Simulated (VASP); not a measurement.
# Al30NO48 (a cell with a defect) in VASP: single point with r2SCAN

Aim: the single point of Al30NO48 (a cell with a defect) with r2SCAN.

Program: VASP 6.6.1. These are calculated values, not measurements. Logs are shortened: lines on timing, memory, paths and dates and some standing lists are left out, and cuts for length are marked.

### 1 The cell of the first run

The cell holds a defect, 79 atoms: a = 10.361 Å, b = 10.361 Å, c = 10.361 Å, α = 55.29°, β = 55.29°, γ = 55.29°.

### 2 Single point, r2SCAN, collinear spin

Input file POSCAR:

```
Al30NO48
1.0
    4.8078835245      2.7758328471      8.7484141875
   -4.8078835245      2.7758328471      8.7484141875
    0.0000000000     -5.5516656942      8.7484141875
N Al O
1 30 48
Direct
    0.3736392835      0.3743521102      0.3749264266
    0.0725921614      0.0733187862      0.0737382761
    0.1747713050      0.1754897695      0.1759630162
    0.3208905952      0.3245845658      0.8234447985
    0.4234621370      0.4270884593      0.9261796839
    0.0724696405      0.0737502465      0.5684893800
    0.1550772703      0.1770131359      0.6799334426
    0.3239144269      0.8229506875      0.3220070561
    0.4264404475      0.9257194992      0.4245240466
    0.0730184987      0.5680399085      0.0736241557
    0.1763474677      0.6794372452      0.1562730453
    0.3253448043      0.8279806405      0.8163037608
    0.4219605855      0.9328388820      0.9211353788
    0.0685370559      0.5716349147      0.5934004537
    0.1799805694      0.6749838725      0.6759972474
    0.8222507524      0.3216044171      0.3251069754
    0.9251074820      0.4240541196      0.4276129326
    0.5673350439      0.0731742795      0.0742226813
    0.6788370233      0.1557318357      0.1775117340
    0.8151600942      0.3260063055      0.8284767980
    0.9200138207      0.4226373590      0.9333717696
    0.5922878433      0.0691653455      0.5721117120
    0.6748086529      0.1806741837      0.6754407514
    0.8273124427      0.8157922889      0.3265324469
    0.9322044644      0.9206858103      0.4230987843
    0.5709769295      0.5929293285      0.0696991341
    0.6742666810      0.6755178241      0.1811462678
    0.8235466193      0.8242795623      0.8246915219
    0.9237575173      0.9244369784      0.9249369868
    0.5725165565      0.5732020393      0.5736718217
    0.6747296603      0.6753599233      0.6758863303
    0.2216582750      0.0262596221      0.3731986066
    0.4878664768      0.1078377725      0.2739805946
    0.0256144006      0.3727508828      0.2228119770
    0.3720471878      0.2223388589      0.0267630185
    0.1072214093      0.2734180974      0.4889689036
    0.2728483668      0.4885008832      0.1082773418
    0.2196165878      0.0343411499      0.8681728621
    0.4695038597      0.1278627907      0.7721136438
    0.0227472003      0.3743283477      0.7257561453
    0.3736299289      0.2432107810      0.5060766208
    0.1205306559      0.2774299662      0.9739113108
    0.2594969219      0.4751816690      0.6413490165
    0.2424403755      0.5055002471      0.3749211344
    0.4744664356      0.6408503860      0.2606532094
    0.0336712357      0.8677214632      0.2207833023
    0.3736514178      0.7252603625      0.0238725908
    0.1271874223      0.7716414404      0.4707001409
    0.2767163545      0.9734579795      0.1216482707
    0.2195874841      0.5284165385      0.8748141157
    0.4705790379      0.6274699381      0.7757327439
    0.0280534287      0.8743491660      0.7204101389
    0.3752688496      0.7223998908      0.5268204103
    0.1239884447      0.7852417424      0.9636213888
    0.2777965783      0.9769918747      0.6213019820
    0.7246052054      0.0233987975      0.3748095490
    0.9727268031      0.1212368547      0.2778932854
    0.5047526766      0.3743635405      0.2437441056
    0.8670638339      0.2202940491      0.0348047702
    0.6401582109      0.2601495589      0.4757119086
    0.7709951100      0.4702304563      0.1283429427
    0.7192397743      0.0287530330      0.8748113523
    0.9624452090      0.1246191245      0.7857996649
    0.5256458639      0.3759435392      0.7229082790
    0.8736436859      0.2202749135      0.5288962771
    0.6201255756      0.2784697337      0.9775281452
    0.7745483629      0.4712461184      0.6279771943
    0.7217542717      0.5263401164      0.3764229808
    0.9763900920      0.6207931861      0.2789677460
    0.5277307429      0.8743431149      0.2207372051
    0.8736528060      0.7199746332      0.0291976942
    0.6268009022      0.7752268394      0.4717209990
    0.7846285959      0.9631187961      0.1251306879
    0.7136593991      0.5283824569      0.8814601719
    0.9627145622      0.6240344674      0.7860227378
    0.5276955183      0.8809638317      0.7147940315
    0.8802938903      0.7143405733      0.5288434110
    0.6233566501      0.7855697762      0.9638416836
    0.7848938498      0.9633802739      0.6244698174
```

Input file INCAR.step1:

```
PREC = Accurate ; ENCUT = 580
ISMEAR = -1 ; SIGMA = 0.01
LREAL = Auto ; LASPH = True
NELM = 200 ; ISPIN = 2
MAGMOM = 0 0 0 0 0 0 0 0 0 0 0 0 0 0 0 0 0 0 0 0 0 0 0 0 0 0 0 0 0 0 0 0.01 0.23 0.01 0.01 0.23 0.23 0 0 0 0 0.02 0.23 0 0.23 0 0 0 0.02 0.02 0.02 0 0.01 0.05 0 0 0.02 0 0 0.23 0 0 0.05 0.01 0.02 0 0.02 0.01 0 0.02 0 0.02 0.05 0 0.05 0 0 0.05 0.05 ; NUPDOWN = 2.0
NBANDS = 240 ; NELECT = 382.0
GGA = PE ; ALGO = Normal
EDIFF = 1E-5 ; LWAVE = True
LCHARG = False ; GGA_COMPAT = False
```

Input file INCAR.step2:

```
PREC = Accurate ; ENCUT = 580
EDIFF = 1E-6 ; ISMEAR = -1
SIGMA = 0.01 ; LREAL = Auto
LASPH = True ; NELM = 200
ALGO = Normal ; ISIF = 2
LWAVE = False ; LCHARG = False
ISPIN = 2 ; MAGMOM = 0 0 0 0 0 0 0 0 0 0 0 0 0 0 0 0 0 0 0 0 0 0 0 0 0 0 0 0 0 0 0 0.01 0.23 0.01 0.01 0.23 0.23 0 0 0 0 0.02 0.23 0 0.23 0 0 0 0.02 0.02 0.02 0 0.01 0.05 0 0 0.02 0 0 0.23 0 0 0.05 0.01 0.02 0 0.02 0.01 0 0.02 0 0.02 0.05 0 0.05 0 0 0.05 0.05
LORBIT = 11 ; NUPDOWN = 2.0
METAGGA = R2SCAN ; LMIXTAU = True
NBANDS = 240 ; NELECT = 382.0
ISTART = 1 ; GGA_COMPAT = False
```

Input file KPOINTS:

```
Automatic mesh
0
Gamma
  1 1 1
```

Potentials or basis: VASP PAW PBE potentials, release 64 (N, Al, O).

Started as:

```bash
$ cat potpaw_PBE.64/N/POTCAR potpaw_PBE.64/Al/POTCAR potpaw_PBE.64/O/POTCAR > POTCAR
$ cp INCAR.step1 INCAR
$ mpirun -np 1 vasp_gam > vasp.out
$ cp INCAR.step2 INCAR
$ mpirun -np 1 vasp_gam > vasp.out
```

OUTCAR:

```text
PREC = Accurate
   ENCUT = 580
   EDIFF = 1E-6
   ISMEAR = -1
   LREAL = Auto
   LASPH = True
   NELM = 200
   ISIF = 2
   ISPIN = 2
   LORBIT = 11
   NUPDOWN = 2.0
   METAGGA = R2SCAN
   NELECT = 382.0
   ISTART = 1

 ion  position               nearest neighbor table
   1  0.374  0.374  0.375-  41 1.26  58 1.26  44 1.26
   2  0.073  0.073  0.074-  59 1.90  38 1.90  46 1.90  49 1.98  42 1.98  57 1.98   3 2.68  21 2.80
                            25 2.80  13 2.80  19 3.26   7 3.26  11 3.26
   3  0.175  0.175  0.176-  34 1.87  32 1.87  35 1.87  42 1.99  57 1.99  49 1.99   2 2.68   4 2.82
                            16 2.82   8 2.82   6 3.20  10 3.20  18 3.20
   4  0.321  0.325  0.823-  43 1.81  39 1.88  42 1.89  35 1.98  50 1.99  64 2.00   5 2.69  15 2.80
                             3 2.82  23 2.83  13 3.21  21 3.27
   5  0.423  0.427  0.926-  37 1.81  66 1.88  51 1.89  64 1.98  50 1.99  35 2.00   4 2.69  10 2.80
                            30 2.82  18 2.83  20 3.21  12 3.27
   6  0.072  0.074  0.568-  65 1.85  32 1.85  52 1.87  36 1.91  55 2.03  63 2.10   7 2.60  17 2.80
                             9 2.83  29 2.85   3 3.20  23 3.23  15 3.24
   7  0.155  0.177  0.680-  40 1.86  36 1.86  38 1.87  63 1.88  55 1.96  41 2.14   6 2.60  20 2.74
                            12 2.82   2 3.26  14 3.30
   8  0.324  0.823  0.322-  45 1.81  48 1.88  49 1.89  32 1.98  70 1.99  53 2.00   9 2.69  27 2.80
                             3 2.82  15 2.83  25 3.21  13 3.27
   9  0.426  0.926  0.425-  33 1.81  55 1.88  72 1.89  53 1.98  70 1.99  32 2.00   8 2.69  18 2.80
                            30 2.82   6 2.83  12 3.21  24 3.27
[... 78 lines left out ...]
  66  0.620  0.278  0.978-  20 1.85   5 1.88  19 1.96  18 2.03
[... 11 lines left out ...]
  78  0.623  0.786  0.964-  28 1.85  13 1.88  26 1.88  27 2.10
  79  0.785  0.963  0.624-  28 1.85  25 1.88  22 1.88  23 2.10

  LATTYP: Found a trigonal (rhomboedric) cell.
 ALAT       =    10.3612616402
 COS(alpha) =     0.5693617614

  Lattice vectors:

 A1 = (   4.8078835245,   2.7758328471,   8.7484141875)
 A2 = (  -4.8078835245,   2.7758328471,   8.7484141875)
 A3 = (   0.0000000000,  -5.5516656942,   8.7484141875)

Analysis of symmetry for initial positions (statically):
=====================================================================
 Subroutine PRICEL returns:
 Original cell was already a primitive cell.

 Routine SETGRP: Setting up the symmetry group for a
 trigonal (rhombohedral) supercell.

 Subroutine GETGRP returns: Found  1 space group operations
 (whereof  1 operations were pure point group operations)
 out of a pool of 12 trial point group operations.

The static configuration has the point symmetry C_1 .

Analysis of symmetry for dynamics (positions and initial velocities):
=====================================================================
 Subroutine PRICEL returns:
 Original cell was already a primitive cell.

 Routine SETGRP: Setting up the symmetry group for a
 trigonal (rhombohedral) supercell.

 Subroutine GETGRP returns: Found  1 space group operations
 (whereof  1 operations were pure point group operations)
 out of a pool of 12 trial point group operations.

The dynamic configuration has the point symmetry C_1 .

Analysis of structural, dynamic, and magnetic symmetry:
=====================================================================
 Subroutine PRICEL returns:
 Original cell was already a primitive cell.

 Routine SETGRP: Setting up the symmetry group for a
 trigonal (rhombohedral) supercell.

 Subroutine GETGRP returns: Found  1 space group operations
 (whereof  1 operations were pure point group operations)
 out of a pool of 12 trial point group operations.

The overall configuration has the point symmetry C_1 .

 Subroutine INISYM returns: Found  1 space group operations
 (whereof  1 operations are pure point group operations),
 and found     1 'primitive' translations

[... 249 lines left out ...]
   METAGGA = R2SCAN    functional components
   LHFCALC =     F    Hartree Fock is set to
   AEXX    =    0.0000 exact exchange contribution
   IVDW    =     0    specifies the selected vdW correction
   LEPSILON=     F    determine dielectric tensor
   LRPA    =     F    only Hartree local field effects (RPA)
 spin polarized calculation
  energy-cutoff  :      580.00
  volume of cell :      700.53
 maximum number of plane-waves:     11124
 NGX is ok and might be reduce to    84
   NGX = 41   NGY = 41   NGZ = 41

 number of electron     382.0000031 magnetization       2.0000001

 Free energy of the ion-electron system (eV)
  ---------------------------------------------------
  ext. energy  EPLUGINS =         0.00000000
  ---------------------------------------------------
  free energy    TOTEN  =      -748.31718520 eV

  energy without entropy =     -748.30998989  energy(sigma->0) =     -748.31358754

 E-fermi :   5.6610     XC(G=0): -11.9235

 val. band max:        5.6303010842   @ k =   0.0000   0.0000   0.0000
 cond. band min:       5.6916069801   @ k =   0.0000   0.0000   0.0000
 fundamental gap:      0.0613058959
 Fermi energy:         5.3342961100

 spin component 1

 k-point     1 :       0.0000    0.0000    0.0000
  band No.  band energies     occupation
      1     -23.7279      1.00000
      2     -18.2246      1.00000
      3     -18.2217      1.00000
      4     -14.9035      1.00000
      5     -14.0371      1.00000
      6     -13.9703      1.00000
[... 195 lines left out ...]
    202      14.9672      0.00000
    203      15.1091      0.00000
 Fermi energy:         5.6609576115

 spin component 2

 k-point     1 :       0.0000    0.0000    0.0000
  band No.  band energies     occupation
      1     -23.7305      1.00000
      2     -18.2175      1.00000
      3     -18.2145      1.00000
      4     -14.8557      1.00000
      5     -13.9557      1.00000
      6     -13.9430      1.00000
[... 195 lines left out ...]
    202      14.9719      0.00000
    203      15.1241      0.00000
 [bands above 203 left out]

------------------------ aborting loop because EDIFF is reached ----------------------------------------

  FORCE on cell =-STRESS in cart. coord.  units (eV):
  Direction    XX          YY          ZZ          XY          YZ          ZX
  --------------------------------------------------------------------------------------
  -------------------------------------------------------------------------------------
  Total      -36.1103895    -36.1079972    -30.0841042     -0.0218866     -0.0117073     -0.0017608
  in kB      -82.5876142    -82.5821429    -68.8049734     -0.0500566     -0.0267756     -0.0040270
  external PRESSURE =     -77.9915768 kB  Pullay stress =       0.0000000 kB

 VOLUME and BASIS-vectors are now :
 -----------------------------------------------------------------------------
  energy-cutoff  :      580.00
  volume of cell :      700.53
      direct lattice vectors                 reciprocal lattice vectors
     4.807883525  2.775832847  8.748414187     0.103995864  0.060042040  0.038102144
    -4.807883525  2.775832847  8.748414187    -0.103995864  0.060042040  0.038102144
     0.000000000 -5.551665694  8.748414187     0.000000000 -0.120084080  0.038102144

 POSITION                                       TOTAL-FORCE (eV/Angst)
 -----------------------------------------------------------------------------------
     -0.00343     -0.00517      9.82375        -0.006154      0.003583     -0.008111
     -0.00349     -0.00435      1.92158         0.007834      0.000399      0.073292
     -0.00345     -0.00462      4.60363         0.001560      0.000184     -0.060245
     -0.01776     -2.77976     12.85072         0.035329     -0.040365      0.061053
     -0.01743     -2.78085     15.54357         0.027855      0.035335     -0.063077
     -0.00616     -2.75018      6.25257         0.029764     -0.012182     -0.000711
[... 71 lines left out ...]
     -0.77990     -1.43998     20.75796         0.041840     -0.088841     -0.041607
     -0.85814      1.38607     20.75775        -0.096376      0.006660     -0.038886
 -----------------------------------------------------------------------------------
    total drift:                                0.000622      0.003525      0.038089

  FREE ENERGIE OF THE ION-ELECTRON SYSTEM (eV)
  ---------------------------------------------------
  free  energy   TOTEN  =      -748.3171852030 eV

  energy  without entropy=     -748.3099898855  energy(sigma->0) =     -748.31358754

 total charge

# of ion       s       p       d       tot
------------------------------------------
    1        1.210   2.603   0.000   3.813
    2        0.293   0.378   0.000   0.671
    3        0.297   0.388   0.000   0.685
    4        0.297   0.389   0.000   0.686
    5        0.297   0.389   0.000   0.687
    6        0.302   0.392   0.000   0.694
[... 71 lines left out ...]
   78        1.551   3.654   0.000   5.205
   79        1.551   3.654   0.000   5.205
--------------------------------------------------
tot         84.652 188.906   0.000 273.558

 magnetization (x)

# of ion       s       p       d       tot
------------------------------------------
    1       -0.000  -0.006   0.000  -0.007
    2       -0.000  -0.000   0.000  -0.000
    3       -0.000  -0.000   0.000  -0.000
    4       -0.001  -0.001   0.000  -0.002
    5       -0.001  -0.001   0.000  -0.002
    6       -0.001  -0.001   0.000  -0.002
[... 71 lines left out ...]
   78        0.001   0.046   0.000   0.047
   79        0.001   0.046   0.000   0.047
--------------------------------------------------
tot          0.011   1.722   0.000   1.733
```

Wall time 3.5 h (1 thread of Intel Xeon 8259CL, shared host); peak memory 1.9 GiB.

Results:

```yaml
Free_energy: -748.3172 eV
Largest_force: 0.193 eV/Å
Net_moment: 2.00 μB per cell
Site_moments: N -0.01; Al -0.00; O +0.01, +0.21, +0.00, +0.02, +0.05 (each value once) μB
Valence_electrons_inside_the_program's_atomic_spheres: N 3.81; Al 0.67, 0.69, 0.70 (each value once); O 5.21, 5.14, 5.19, 5.20, 5.13 (each value once)
```

Forces in eV/Å, atoms in the order of the input:
```
N   -0.006  0.004 -0.008
Al   0.008  0.000  0.073
Al   0.002  0.000 -0.060
Al   0.035 -0.040  0.061
Al   0.028  0.035 -0.063
Al   0.030 -0.012 -0.001
Al  -0.027 -0.107 -0.061
Al  -0.052 -0.013  0.062
Al   0.012 -0.048 -0.056
Al  -0.020 -0.015  0.000
Al  -0.082  0.078 -0.058
Al   0.001  0.006  0.034
Al  -0.004  0.004 -0.027
Al  -0.080 -0.075  0.061
Al  -0.025  0.018 -0.003
Al   0.018  0.048  0.059
Al  -0.046  0.009 -0.061
Al  -0.001  0.030 -0.004
Al   0.102  0.029 -0.064
Al  -0.004 -0.002  0.035
Al  -0.005  0.000 -0.036
Al   0.101 -0.036  0.060
Al   0.000 -0.033  0.001
Al   0.003  0.000  0.035
Al   0.007  0.001 -0.033
Al  -0.032  0.107  0.059
Al   0.025  0.015 -0.002
Al   0.002 -0.002 -0.003
Al  -0.001  0.000 -0.002
Al   0.001  0.001  0.062
Al  -0.003  0.000 -0.073
O    0.023 -0.019  0.009
O    0.172  0.054 -0.069
O   -0.028 -0.012  0.006
O    0.004  0.030  0.009
O   -0.043 -0.176 -0.062
O   -0.136  0.116 -0.062
O    0.043 -0.005 -0.005
O    0.033  0.035  0.006
O   -0.010 -0.017 -0.002
O   -0.010  0.027  0.000
O    0.010 -0.020 -0.001
O   -0.135 -0.119  0.063
O    0.033  0.004  0.001
O   -0.031  0.178  0.067
O   -0.025 -0.035 -0.009
O   -0.007  0.016  0.003
O    0.014 -0.044  0.004
O   -0.020 -0.001  0.001
O    0.049  0.001  0.002
O    0.014  0.020  0.000
O   -0.020 -0.033  0.002
O   -0.026  0.012 -0.008
O    0.052 -0.082  0.041
O   -0.045 -0.008 -0.006
O    0.018  0.001  0.001
O    0.011  0.020  0.001
O   -0.011 -0.024  0.002
O   -0.022  0.036 -0.006
O    0.169 -0.050  0.064
O   -0.047  0.007  0.002
O    0.038  0.001  0.003
O    0.039  0.086  0.041
O    0.004 -0.027 -0.009
O   -0.024  0.043  0.002
O    0.035 -0.033 -0.002
O   -0.021  0.001  0.002
O    0.021  0.018 -0.011
O    0.013  0.045 -0.007
O   -0.026 -0.042  0.003
O   -0.016  0.030  0.002
O    0.013 -0.020  0.003
O   -0.095 -0.008  0.041
O    0.045  0.002  0.005
O    0.056  0.079 -0.041
O   -0.016 -0.039  0.006
O   -0.024  0.033  0.004
O    0.042 -0.089 -0.042
O   -0.096  0.007 -0.039
```

Caveat: the k points lie up to 0.79 Å⁻¹ apart; the cell carries a net charge on a neutralising background, which shifts energy and pressure; the cell is charged against a uniform background, so pressure and absolute levels hang on convention; the PAW data sets were made with another functional, which shifts forces and pressure a little; the total moment is fixed, so each spin has its own Fermi level and the state may be an excited one.
